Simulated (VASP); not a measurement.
# Al6N (P-31m) in VASP: single point with PBE

Aim: the single point of Al6N with PBE.

Everything below comes from runs of VASP 6.6.1. Logs are shortened: lines on timing, memory, paths and dates and some standing lists are left out, and cuts for length are marked.

### Step 1. The cell of the first run

Symmetry: P-31m, No. 162, trigonal system. The conventional cell has a = 5.031 Å, b = 5.031 Å, c = 4.647 Å, α = 90.00°, β = 90.00°, γ = 120.00°. Al (site symmetry m) has 1 N at 2.07 Å and 12 Al at 2.80 to 2.92 Å within 3.0 Å. Within 2.7 Å of N (site symmetry -3m) lie 6 Al at 2.07 Å.

The cell was generated, and may not be a known phase.

### Step 2. Single point, PBE

Input file INCAR:

```
ALGO = Normal
EDIFF = 1E-6
ENCUT = 600
GGA = PE
GGA_COMPAT = F
ISIF = 2
ISMEAR = 0
LASPH = T
LCHARG = F
LREAL = F
LWAVE = F
NBANDS = 20
NELM = 120
PREC = Accurate
SIGMA = 0.2
```

Input file KPOINTS:

```
k-points
0
Gamma
  4 4 4
```

Input file POSCAR:

```
Al6N
1.0
    5.0309644875     -0.0000000029      0.0000000000
   -2.5154822412      4.3569430531      0.0000000000
    0.0000000000      0.0000000000      4.6474377931
Al N
6 1
Direct
    0.3352376401      0.3352376401      0.2433845018
    0.0000000000      0.6647623599      0.2433845018
    0.6647623599      0.0000000000      0.2433845018
    0.0000000000      0.3352376401      0.7566154982
    0.3352376401      0.0000000000      0.7566154982
    0.6647623599      0.6647623599      0.7566154982
    0.0000000000      0.0000000000      0.5000000000
```

Potentials or basis: VASP PAW PBE potentials, release 64 (Al, N).

On the command line:

```sh
$ cat potpaw_PBE.64/Al/POTCAR potpaw_PBE.64/N/POTCAR > POTCAR
$ mpirun -np 1 vasp_std > vasp.out
```

OUTCAR:

```text
EDIFF = 1E-6
   ENCUT = 600
   GGA = PE
   ISIF = 2
   ISMEAR = 0
   LASPH = T
   LREAL = F
   NELM = 120
   PREC = Accurate

 ion  position               nearest neighbor table
   1  0.335  0.335  0.243-   7 2.07   6 2.80   5 2.82   4 2.82   3 2.90   3 2.90   2 2.90   2 2.90
                             6 2.90   2 2.92   3 2.92   5 2.92   4 2.92
   2  0.000  0.665  0.243-   7 2.07   4 2.80   5 2.82   6 2.82   3 2.90   1 2.90   3 2.90   1 2.90
                             4 2.90   1 2.92   3 2.92   5 2.92   6 2.92
   3  0.665  0.000  0.243-   7 2.07   5 2.80   6 2.82   4 2.82   1 2.90   2 2.90   1 2.90   2 2.90
                             5 2.90   2 2.92   1 2.92   6 2.92   4 2.92
   4  0.000  0.335  0.757-   7 2.07   2 2.80   3 2.82   1 2.82   5 2.90   6 2.90   5 2.90   6 2.90
                             2 2.90   6 2.92   5 2.92   3 2.92   1 2.92
   5  0.335  0.000  0.757-   7 2.07   3 2.80   1 2.82   2 2.82   6 2.90   4 2.90   6 2.90   4 2.90
                             3 2.90   4 2.92   6 2.92   1 2.92   2 2.92
   6  0.665  0.665  0.757-   7 2.07   1 2.80   3 2.82   2 2.82   5 2.90   5 2.90   4 2.90   4 2.90
                             1 2.90   4 2.92   5 2.92   3 2.92   2 2.92
   7  0.000  0.000  0.500-   2 2.07   4 2.07   1 2.07   6 2.07   5 2.07   3 2.07

  LATTYP: Found a hexagonal cell.
 ALAT       =     5.0309644875
 C/A-ratio  =     0.9237667657

  Lattice vectors:

 A1 = (   5.0309644875,  -0.0000000029,   0.0000000000)
 A2 = (  -2.5154822412,   4.3569430531,   0.0000000000)
 A3 = (   0.0000000000,   0.0000000000,   4.6474377931)

Analysis of symmetry for initial positions (statically):
=====================================================================
 Subroutine PRICEL returns:
 Original cell was already a primitive cell.

 Routine SETGRP: Setting up the symmetry group for a
 hexagonal supercell.

 Subroutine GETGRP returns: Found 12 space group operations
 (whereof 12 operations were pure point group operations)
 out of a pool of 24 trial point group operations.

The static configuration has the point symmetry D_3d.

Analysis of symmetry for dynamics (positions and initial velocities):
=====================================================================
 Subroutine PRICEL returns:
 Original cell was already a primitive cell.

 Routine SETGRP: Setting up the symmetry group for a
 hexagonal supercell.

 Subroutine GETGRP returns: Found 12 space group operations
 (whereof 12 operations were pure point group operations)
 out of a pool of 24 trial point group operations.

The dynamic configuration has the point symmetry D_3d.

 Subroutine INISYM returns: Found 12 space group operations
 (whereof 12 operations are pure point group operations),
 and found     1 'primitive' translations

----------------------------------------------------------------------------------------

                                     Primitive cell

  volume of cell :     101.8701

  direct lattice vectors                    reciprocal lattice vectors
     5.030964488 -0.000000003  0.000000000     0.198769044  0.114759361  0.000000000
    -2.515482241  4.356943053  0.000000000     0.000000000  0.229518722  0.000000000
     0.000000000  0.000000000  4.647437793     0.000000000  0.000000000  0.215172326

  length of vectors
     5.030964488  5.030964487  4.647437793     0.229518722  0.229518722  0.215172326

  position of ions in fractional coordinates (direct lattice)
     0.335237640  0.335237640  0.243384502
     0.000000000  0.664762360  0.243384502
     0.664762360  0.000000000  0.243384502
     0.000000000  0.335237640  0.756615498
     0.335237640  0.000000000  0.756615498
     0.664762360  0.664762360  0.756615498
     0.000000000  0.000000000  0.500000000

  ion indices of the primitive-cell ions
   primitive index   ion index
                 1           1
                 2           2
                 3           3
                 4           4
                 5           5
                 6           6
                 7           7

----------------------------------------------------------------------------------------

 KPOINTS: k-points

Automatic generation of k-mesh.
 Grid dimensions read from file:
 generate k-points for:    4    4    4

 Generating k-lattice:

  Cartesian coordinates                     Fractional coordinates (reciprocal lattice)
     0.049692261  0.028689840  0.000000000     0.250000000  0.000000000  0.000000000
     0.000000000  0.057379680  0.000000000     0.000000000  0.250000000  0.000000000
     0.000000000  0.000000000  0.053793082     0.000000000  0.000000000  0.250000000

  Length of vectors
     0.057379680  0.057379680  0.053793082

  Shift w.r.t. Gamma in fractional coordinates (k-lattice)
     0.000000000  0.000000000  0.000000000

 Subroutine IBZKPT returns following result:
 ===========================================

 Found     13 irreducible k-points:

 Following reciprocal coordinates:
            Coordinates               Weight
  0.000000  0.000000  0.000000      1.000000
  0.250000  0.000000  0.000000      6.000000
  0.500000  0.000000  0.000000      3.000000
  0.250000  0.250000  0.000000      6.000000
  0.000000  0.000000  0.250000      2.000000
  0.250000  0.000000  0.250000     12.000000
  0.500000  0.000000  0.250000      6.000000
  0.250000  0.250000  0.250000      6.000000
 -0.250000  0.500000  0.250000      6.000000
  0.000000  0.000000  0.500000      1.000000
  0.250000  0.000000  0.500000      6.000000
  0.500000  0.000000  0.500000      3.000000
  0.250000  0.250000  0.500000      6.000000
   k-points           NKPTS =     13   k-points in BZ     NKDIM =     13   number of bands    NBANDS=     20
   number of dos      NEDOS =    301   number of ions     NIONS =      7
   total plane-waves  NPLWV =  64000
   dimension x,y,z NGX =    40 NGY =   40 NGZ =   40
   dimension x,y,z NGXF=    80 NGYF=   80 NGZF=   80
   ions per type =               6   1
   NGX,Y,Z   is equivalent  to a cutoff of  13.22, 13.22, 14.31 a.u.
   NGXF,Y,Z  is equivalent  to a cutoff of  26.44, 26.44, 28.62 a.u.
 SYSTEM =  unknown system
   PREC   = accura    normal or accurate (medium, high low for compatibility)
   ISTART =      0    job   : 0-new  1-cont  2-samecut
   ICHARG =      2    charge: 1-file 2-atom 10-const
   ISPIN  =      1    spin polarized calculation?
   LNONCOLLINEAR =      F non collinear calculations
   LSORBIT =      F    spin-orbit coupling
   LASPH  =      T    aspherical Exc in radial PAW
   ENCUT  =  600.0 eV  44.10 Ry    6.64 a.u.  10.05 10.05  9.28*2*pi/ulx,y,z
   NELM   =    120;   NELMIN=  2; NELMDL= -5     # of ELM steps
   EDIFF  = 0.1E-05   stopping-criterion for ELM
   LREAL  =      F    real-space projection
   EDIFFG = 0.1E-04   stopping-criterion for IOM
   NSW    =      0    number of steps for IOM
   IBRION =     -1    ionic relax: 0-MD 1-quasi-New 2-CG
   NFREE  =      0    steps in history (QN), initial steepest desc. (CG)
   ISIF   =      2    stress and relaxation
   ISYM   =      2    0-nonsym 1-usesym 2-fastsym
   POTIM  = 0.5000    time-step for ionic-motion
   TEBEG  =    0.0;   TEEND  =   0.0 temperature during run
   PSTRESS=    0.0 pullay stress
   NELECT =      23.0000    total number of electrons
   NUPDOWN=      -1.0000    fix difference up-down
   EMIN   =  10.00;   EMAX   =-10.00  energy-range for DOS
   EFERMI =   0.00;   METHOD = LEGACY
   ISMEAR =     0;   SIGMA  =   0.20  broadening in eV -4-tet -1-fermi 0-gaus
   EFERMI_NEDOS =   21; number of points for ismear=-14 and -15
   IALGO  =     38    algorithm
   IMIX   =      4    mixing-type and parameters
     AMIX     =   0.40;   BMIX     =  1.00
     AMIX_MAG =   1.60;   BMIX_MAG =  1.00
  volume/ion in A,a.u.               =      14.55        98.21
  Fermi-wavevector in a.u.,A,eV,Ry     =   0.996862  1.883797 13.520580  0.993735
  Thomas-Fermi vector in A             =   2.128980
   LORBIT       =      0    0 simple, 1 ext, 2 COOP (PROOUT), +10 PAW based schemes
   GGA     = PE    functional components
   LHFCALC =     F    Hartree Fock is set to
   AEXX    =    0.0000 exact exchange contribution
   IVDW    =     0    specifies the selected vdW correction
   LEPSILON=     F    determine dielectric tensor
   LRPA    =     F    only Hartree local field effects (RPA)
 non-spin polarized calculation
 Gauss-broadening in eV      SIGMA  =   0.20
  energy-cutoff  :      600.00
  volume of cell :      101.87
 maximum number of plane-waves:      3416
   NGX = 21   NGY = 21   NGZ = 19

 number of electron      23.0000000 magnetization

 Free energy of the ion-electron system (eV)
  ---------------------------------------------------
  ext. energy  EPLUGINS =         0.00000000
  ---------------------------------------------------
  free energy    TOTEN  =       -31.53082657 eV

  energy without entropy =      -31.47535676  energy(sigma->0) =      -31.50309166

 E-fermi :   8.4046     XC(G=0): -10.4523

 val. band max:        8.3286017912   @ k =   0.5000   0.0000   0.5000
 cond. band min:       8.4332232047   @ k =   0.5000   0.0000   0.2500
 fundamental gap:      0.1046214135
 Fermi energy:         8.4045974032

 k-point     1 :       0.0000    0.0000    0.0000
  band No.  band energies     occupation
      1      -8.2749      2.00000
      2      -1.1385      2.00000
      3       1.4520      2.00000
      4       1.4521      2.00000
      5       1.4521      2.00000
      6       4.1846      2.00000
[... 12 lines left out ...]
     19      12.3027      0.00000
     20      12.3027      0.00000

 k-point     2 :       0.2500    0.0000    0.0000
  band No.  band energies     occupation
      1      -8.2147      2.00000
      2      -1.2320      2.00000
      3       1.1422      2.00000
      4       1.2308      2.00000
      5       1.6173      2.00000
      6       3.2746      2.00000
[... 12 lines left out ...]
     19      12.5775      0.00000
     20      13.6305      0.00000
[... 212 lines left out ...]
      3      -0.2027      2.00000
      4       0.8671      2.00000
      5       1.3580      2.00000
      6       3.1399      2.00000
[... 12 lines left out ...]
     19      13.7399      0.00000
     20      13.8812      0.00000

 k-point    13 :       0.2500    0.2500    0.5000
  band No.  band energies     occupation
      1      -8.0669      2.00000
      2      -0.3781      2.00000
      3       0.0187      2.00000
      4       0.7800      2.00000
      5       1.4796      2.00000
      6       2.2810      2.00000
[... 12 lines left out ...]
     19      13.5468      0.00000
     20      13.8893      0.00000

------------------------ aborting loop because EDIFF is reached ----------------------------------------

  FORCE on cell =-STRESS in cart. coord.  units (eV):
  Direction    XX          YY          ZZ          XY          YZ          ZX
  --------------------------------------------------------------------------------------
  -------------------------------------------------------------------------------------
  Total       -0.1490184     -0.1490184     -0.3772631     -0.0000000     -0.0000000     -0.0000000
  in kB       -2.3437096     -2.3437096     -5.9334623     -0.0000000     -0.0000000     -0.0000000
  external PRESSURE =      -3.5402938 kB  Pullay stress =       0.0000000 kB

 VOLUME and BASIS-vectors are now :
 -----------------------------------------------------------------------------
  energy-cutoff  :      600.00
  volume of cell :      101.87
      direct lattice vectors                 reciprocal lattice vectors
     5.030964488 -0.000000003  0.000000000     0.198769044  0.114759361  0.000000000
    -2.515482241  4.356943053  0.000000000     0.000000000  0.229518722  0.000000000
     0.000000000  0.000000000  4.647437793     0.000000000  0.000000000  0.215172326

 POSITION                                       TOTAL-FORCE (eV/Angst)
 -----------------------------------------------------------------------------------
      0.84328      1.46061      1.13111         0.002218      0.003842     -0.021641
     -1.67220      2.89633      1.13111         0.002218     -0.003842     -0.021641
      3.34440     -0.00000      1.13111        -0.004436      0.000000     -0.021641
     -0.84328      1.46061      3.51632        -0.002218      0.003842      0.021641
      1.68657     -0.00000      3.51632         0.004436     -0.000000      0.021641
      1.67220      2.89633      3.51632        -0.002218     -0.003842      0.021641
      0.00000      0.00000      2.32372         0.000000      0.000000     -0.000000
 -----------------------------------------------------------------------------------
    total drift:                               -0.000000      0.000000     -0.000000

  FREE ENERGIE OF THE ION-ELECTRON SYSTEM (eV)
  ---------------------------------------------------
  free  energy   TOTEN  =       -31.5308265712 eV

  energy  without entropy=      -31.4753567580  energy(sigma->0) =      -31.50309166
```

Run time: 41 s. Hardware: 1 thread of Intel Xeon (Emerald Rapids), shared host; peak memory 0.24 GiB.

Results:

```
Free energy            : -31.5308 eV
Pressure               : -0.4 GPa
Largest force          : 0.022 eV/Å
Band gap on the k mesh : zero (an odd number of electrons rules out a gap without spin polarisation)
```

Forces on the atoms (eV/Å):
```
Al   0.002  0.004 -0.022
Al   0.002 -0.004 -0.022
Al  -0.004  0.000 -0.022
Al  -0.002  0.004  0.022
Al   0.004  0.000  0.022
Al  -0.002 -0.004  0.022
N    0.000  0.000  0.000
```

Levels at points of the mesh, in eV from the Fermi level:
```
           k point  band 9  band 10  band 11  band 12  band 13  band 14  band 15  band 16
(0.00, 0.00, 0.00)   -3.18    -1.85    -0.83    -0.83     0.29     2.19     2.19     2.60
(0.50, 0.00, 0.00)   -2.40    -1.33    -0.70    -0.34     1.30     1.50     1.70     1.93
(0.00, 0.00, 0.50)   -2.00    -2.00    -1.69    -1.46    -1.41    -1.41     0.66     2.97
(0.50, 0.00, 0.50)   -2.94    -1.50    -0.08     0.27     3.08     3.30     3.37     3.53
```

Caveat: the k points lie up to 0.36 Å⁻¹ apart, too coarse for converged energies and pressures of a metal.

The gap in the log of VASP goes by the Fermi energy; the results here count the filled bands.